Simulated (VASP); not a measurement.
# Zn (P6_3/mmc) in VASP: single point with PBE

Aim: the single point of Zn with PBE.

All numbers are computed with VASP 6.6.1; they aren't measurements. Logs are shortened: lines on timing, memory, paths and dates and some standing lists are left out, and cuts for length are marked.

**1. The cell of the first run**

The structure is hexagonal, space group P6_3/mmc (No. 194). Conventional cell: a = 2.488 Å, b = 2.488 Å, c = 4.692 Å, α = 90.00°, β = 90.00°, γ = 120.00°. Zn (site symmetry -6m2) has 12 Zn at 2.49 to 2.75 Å within 3.3 Å.

**2. Single point, PBE**

INCAR reads:

```
ALGO = Normal
EDIFF = 1E-6
ENCUT = 500
GGA = PE
GGA_COMPAT = F
ISIF = 2
ISMEAR = -1
LASPH = T
LCHARG = T
LELF = T
LREAL = F
LVHAR = T
LWAVE = F
NBANDS = 19
NELM = 120
PREC = Accurate
SIGMA = 0.1342
```

KPOINTS reads:

```
k-points
0
Gamma
  15 15 7
```

POSCAR reads:

```
Zn
1.0
    1.2440980000      2.1548410000      0.0000000000
   -1.2440980000      2.1548410000      0.0000000000
    0.0000000000      0.0000000000      4.6924320000
Zn
2
Direct
    0.3333300000      0.3333400000      0.2500000000
    0.6666600000      0.6666700000      0.7500000000
```

Potentials or basis: VASP PAW PBE potentials, release 64 (Zn).

The run is started by

```console
cat potpaw_PBE.64/Zn/POTCAR > POTCAR
mpirun -np 1 vasp_std > vasp.out
```

OUTCAR:

```text
EDIFF = 1E-6
   ENCUT = 500
   GGA = PE
   ISIF = 2
   ISMEAR = -1
   LASPH = T
   LREAL = F
   NELM = 120
   PREC = Accurate

 ion  position               nearest neighbor table
   1  0.333  0.333  0.250-   2 2.75   2 2.75   2 2.75   2 2.75   2 2.75   2 2.75
   2  0.667  0.667  0.750-   1 2.75   1 2.75   1 2.75   1 2.75   1 2.75   1 2.75

  LATTYP: Found a hexagonal cell.
 ALAT       =     2.4881960471
 C/A-ratio  =     1.8858771219

  Lattice vectors:

 A1 = (   1.2440980000,  -2.1548410000,   0.0000000000)
 A2 = (   1.2440980000,   2.1548410000,   0.0000000000)
 A3 = (   0.0000000000,   0.0000000000,   4.6924320000)

Analysis of symmetry for initial positions (statically):
=====================================================================
 Subroutine PRICEL returns:
 Original cell was already a primitive cell.

 Routine SETGRP: Setting up the symmetry group for a
 hexagonal supercell.

 Subroutine GETGRP returns: Found  8 space group operations
 (whereof  2 operations were pure point group operations)
 out of a pool of 24 trial point group operations.

The static configuration has the point symmetry C_2 .
 The point group associated with its full space group is D_2h.

Analysis of symmetry for dynamics (positions and initial velocities):
=====================================================================
 Subroutine PRICEL returns:
 Original cell was already a primitive cell.

 Routine SETGRP: Setting up the symmetry group for a
 hexagonal supercell.

 Subroutine GETGRP returns: Found  8 space group operations
 (whereof  2 operations were pure point group operations)
 out of a pool of 24 trial point group operations.

The dynamic configuration has the point symmetry C_2 .
 The point group associated with its full space group is D_2h.

 Subroutine INISYM returns: Found  8 space group operations
 (whereof  2 operations are pure point group operations),
 and found     1 'primitive' translations

----------------------------------------------------------------------------------------

                                     Primitive cell

  volume of cell :      25.1593

  direct lattice vectors                    reciprocal lattice vectors
     1.244098000  2.154841000  0.000000000     0.401897600  0.232035682  0.000000000
    -1.244098000  2.154841000  0.000000000    -0.401897600  0.232035682  0.000000000
     0.000000000  0.000000000  4.692432000     0.000000000  0.000000000  0.213109108

  length of vectors
     2.488196047  2.488196047  4.692432000     0.464071372  0.464071372  0.213109108

  position of ions in fractional coordinates (direct lattice)
     0.333330000  0.333340000  0.250000000
     0.666660000  0.666670000  0.750000000

  ion indices of the primitive-cell ions
   primitive index   ion index
                 1           1
                 2           2

----------------------------------------------------------------------------------------

 KPOINTS: k-points

Automatic generation of k-mesh.
 Grid dimensions read from file:
 generate k-points for:   15   15    7

 Generating k-lattice:

  Cartesian coordinates                     Fractional coordinates (reciprocal lattice)
     0.026793173  0.015469045  0.000000000     0.066666667 -0.000000000  0.000000000
    -0.026793173  0.015469045  0.000000000    -0.000000000  0.066666667  0.000000000
     0.000000000  0.000000000  0.030444158     0.000000000  0.000000000  0.142857143

  Length of vectors
     0.030938091  0.030938091  0.030444158

  Shift w.r.t. Gamma in fractional coordinates (k-lattice)
     0.000000000  0.000000000  0.000000000

 Subroutine IBZKPT returns following result:
 ===========================================

 Found    256 irreducible k-points:

 Following reciprocal coordinates:
            Coordinates               Weight
  0.000000  0.000000  0.000000      1.000000
  0.066667 -0.000000  0.000000      4.000000
  0.066667  0.066667  0.000000      2.000000
  0.133333 -0.000000  0.000000      4.000000
  0.133333  0.133333  0.000000      2.000000
  0.200000 -0.000000  0.000000      4.000000
[... 16 lines left out ...]
 -0.066667  0.200000  0.000000      4.000000
  0.333333  0.066667  0.000000      4.000000
 [... further k-points ...]
   k-points           NKPTS =    256   k-points in BZ     NKDIM =    256   number of bands    NBANDS=     19
   number of dos      NEDOS =    301   number of ions     NIONS =      2
   total plane-waves  NPLWV =  11664
   dimension x,y,z NGX =    18 NGY =   18 NGZ =   36
   dimension x,y,z NGXF=    36 NGYF=   36 NGZF=   72
   ions per type =               2
   NGX,Y,Z   is equivalent  to a cutoff of  12.03, 12.03, 12.75 a.u.
   NGXF,Y,Z  is equivalent  to a cutoff of  24.05, 24.05, 25.51 a.u.
 SYSTEM =  unknown system
   PREC   = accura    normal or accurate (medium, high low for compatibility)
   ISTART =      0    job   : 0-new  1-cont  2-samecut
   ICHARG =      2    charge: 1-file 2-atom 10-const
   ISPIN  =      1    spin polarized calculation?
   LNONCOLLINEAR =      F non collinear calculations
   LSORBIT =      F    spin-orbit coupling
   LASPH  =      T    aspherical Exc in radial PAW
   ENCUT  =  500.0 eV  36.75 Ry    6.06 a.u.   4.54  4.54  8.56*2*pi/ulx,y,z
   NELM   =    120;   NELMIN=  2; NELMDL= -5     # of ELM steps
   EDIFF  = 0.1E-05   stopping-criterion for ELM
   LREAL  =      F    real-space projection
   EDIFFG = 0.1E-04   stopping-criterion for IOM
   NSW    =      0    number of steps for IOM
   IBRION =     -1    ionic relax: 0-MD 1-quasi-New 2-CG
   NFREE  =      0    steps in history (QN), initial steepest desc. (CG)
   ISIF   =      2    stress and relaxation
   ISYM   =      2    0-nonsym 1-usesym 2-fastsym
   POTIM  = 0.5000    time-step for ionic-motion
   TEBEG  =    0.0;   TEEND  =   0.0 temperature during run
   PSTRESS=    0.0 pullay stress
   NELECT =      24.0000    total number of electrons
   NUPDOWN=      -1.0000    fix difference up-down
   EMIN   =  10.00;   EMAX   =-10.00  energy-range for DOS
   EFERMI =   0.00;   METHOD = LEGACY
   ISMEAR =    -1;   SIGMA  =   0.13  broadening in eV -4-tet -1-fermi 0-gaus
   EFERMI_NEDOS =   21; number of points for ismear=-14 and -15
   IALGO  =     38    algorithm
   IMIX   =      4    mixing-type and parameters
     AMIX     =   0.40;   BMIX     =  1.00
     AMIX_MAG =   1.60;   BMIX_MAG =  1.00
  volume/ion in A,a.u.               =      12.58        84.89
  Fermi-wavevector in a.u.,A,eV,Ry     =   1.611558  3.045403 35.335958  2.597120
  Thomas-Fermi vector in A             =   2.706929
   LORBIT       =      0    0 simple, 1 ext, 2 COOP (PROOUT), +10 PAW based schemes
   GGA     = PE    functional components
   LHFCALC =     F    Hartree Fock is set to
   AEXX    =    0.0000 exact exchange contribution
   IVDW    =     0    specifies the selected vdW correction
   LEPSILON=     F    determine dielectric tensor
   LRPA    =     F    only Hartree local field effects (RPA)
 non-spin polarized calculation
  energy-cutoff  :      500.00
  volume of cell :       25.16
 maximum number of plane-waves:       659
   NGX =  9   NGY =  9   NGZ = 17

 number of electron      23.9999963 magnetization

 Free energy of the ion-electron system (eV)
  ---------------------------------------------------
  ext. energy  EPLUGINS =         0.00000000
  ---------------------------------------------------
  free energy    TOTEN  =        -1.90386238 eV

  energy without entropy =       -1.88677041  energy(sigma->0) =       -1.89531640

 E-fermi :   4.6412     XC(G=0): -12.5768

 val. band max:        4.5886784892   @ k =  -0.2667   0.3333   0.4286
 cond. band min:       4.6674991501   @ k =  -0.1333   0.1333   0.1429
 fundamental gap:      0.0788206609
 Fermi energy:         4.6412394059

 k-point     1 :       0.0000    0.0000    0.0000
  band No.  band energies     occupation
      1      -7.4326      2.00000
      2      -5.0539      2.00000
      3      -4.0228      2.00000
      4      -3.6710      2.00000
      5      -3.6710      2.00000
      6      -3.6031      2.00000
[... 11 lines left out ...]
     18      25.6503      0.00000
     19      26.6465      0.00000

 k-point     2 :       0.0667   -0.0000    0.0000
  band No.  band energies     occupation
      1      -7.2802      2.00000
      2      -4.9738      2.00000
      3      -4.0015      2.00000
      4      -3.6924      2.00000
      5      -3.6272      2.00000
      6      -3.6251      2.00000
[... 11 lines left out ...]
     18      24.7884      0.00000
     19      27.7236      0.00000

 k-point     3 :       0.0667    0.0667    0.0000
  band No.  band energies     occupation
      1      -7.2802      2.00000
      2      -4.9738      2.00000
      3      -4.0015      2.00000
      4      -3.6924      2.00000
      5      -3.6272      2.00000
      6      -3.6251      2.00000
[... 11 lines left out ...]
     18      24.7884      0.00000
     19      27.7236      0.00000

 k-point     4 :       0.1333   -0.0000    0.0000
  band No.  band energies     occupation
      1      -6.8321      2.00000
      2      -4.7623      2.00000
      3      -3.9582      2.00000
      4      -3.7410      2.00000
      5      -3.6583      2.00000
      6      -3.5017      2.00000
[... 11 lines left out ...]
     18      23.5464      0.00000
     19      25.3090      0.00000

 k-point     5 :       0.1333    0.1333    0.0000
  band No.  band energies     occupation
      1      -6.8321      2.00000
      2      -4.7623      2.00000
      3      -3.9582      2.00000
      4      -3.7410      2.00000
      5      -3.6583      2.00000
      6      -3.5017      2.00000
[... 11 lines left out ...]
     18      23.5464      0.00000
     19      25.3090      0.00000
[... 334 lines left out ...]
      2      -4.4141      2.00000
      3      -3.9069      2.00000
      4      -3.8680      2.00000
      5      -3.8339      2.00000
      6      -3.5299      2.00000
[... 11 lines left out ...]
     18      22.0684      0.00000
     19      23.4974      0.00000

 k-point    22 :       0.2000    0.2667    0.0000
  band No.  band energies     occupation
      1      -5.6130      2.00000
      2      -4.4141      2.00000
      3      -3.9069      2.00000
      4      -3.8680      2.00000
      5      -3.8339      2.00000
      6      -3.5300      2.00000
[... 11 lines left out ...]
     18      22.0684      0.00000
     19      23.4974      0.00000

 k-point    23 :      -0.0667    0.2000    0.0000
  band No.  band energies     occupation
      1      -5.6130      2.00000
      2      -4.4141      2.00000
      3      -3.9069      2.00000
      4      -3.8680      2.00000
      5      -3.8339      2.00000
      6      -3.5300      2.00000
[... 11 lines left out ...]
     18      22.0684      0.00000
     19      23.4974      0.00000

 k-point    24 :       0.3333    0.0667    0.0000
  band No.  band energies     occupation
      1      -4.8979      2.00000
      2      -4.4433      2.00000
      3      -4.1043      2.00000
      4      -3.7794      2.00000
      5      -3.6840      2.00000
      6      -3.5352      2.00000
[... 11 lines left out ...]
     18      22.6909      0.00000
     19      23.0949      0.00000

 [... further k-points ...]

------------------------ aborting loop because EDIFF is reached ----------------------------------------

  FORCE on cell =-STRESS in cart. coord.  units (eV):
  Direction    XX          YY          ZZ          XY          YZ          ZX
  --------------------------------------------------------------------------------------
  -------------------------------------------------------------------------------------
  Total        4.1251395      4.1253058      2.9574795      0.0000000     -0.0000000      0.0000000
  in kB      262.6947623    262.7053538    188.3365079      0.0000000     -0.0000000      0.0000000
  external PRESSURE =     237.9122080 kB  Pullay stress =       0.0000000 kB

 VOLUME and BASIS-vectors are now :
 -----------------------------------------------------------------------------
  energy-cutoff  :      500.00
  volume of cell :       25.16
      direct lattice vectors                 reciprocal lattice vectors
     1.244098000  2.154841000  0.000000000     0.401897600  0.232035682  0.000000000
    -1.244098000  2.154841000  0.000000000    -0.401897600  0.232035682  0.000000000
     0.000000000  0.000000000  4.692432000     0.000000000  0.000000000  0.213109108

 POSITION                                       TOTAL-FORCE (eV/Angst)
 -----------------------------------------------------------------------------------
     -0.00001      1.43657      1.17311         0.000000     -0.000015      0.000000
     -0.00001      2.87311      3.51932         0.000000      0.000015      0.000000
 -----------------------------------------------------------------------------------
    total drift:                               -0.000000      0.000000     -0.000000

  FREE ENERGIE OF THE ION-ELECTRON SYSTEM (eV)
  ---------------------------------------------------
  free  energy   TOTEN  =        -1.9038623782 eV

  energy  without entropy=       -1.8867704132  energy(sigma->0) =       -1.89531640
```

It used 69 s of CPU time on 1 thread of Intel Xeon 8481C (shared host).

Results:

| Quantity | Value |
| --- | --- |
| Free energy | -1.9039 eV |
| Pressure | 23.8 GPa |
| Band gap on the k mesh | zero (bands 12 and 13 overlap by 4.88 eV) |

Stress tensor (GPa, compression positive):
```
26.27  0.00  0.00
 0.00 26.27  0.00
 0.00  0.00 18.83
```

Caveat: the stress differs along the axes, from 19 to 26 GPa.

The gap in the log of VASP goes by the Fermi energy; the results here count the filled bands.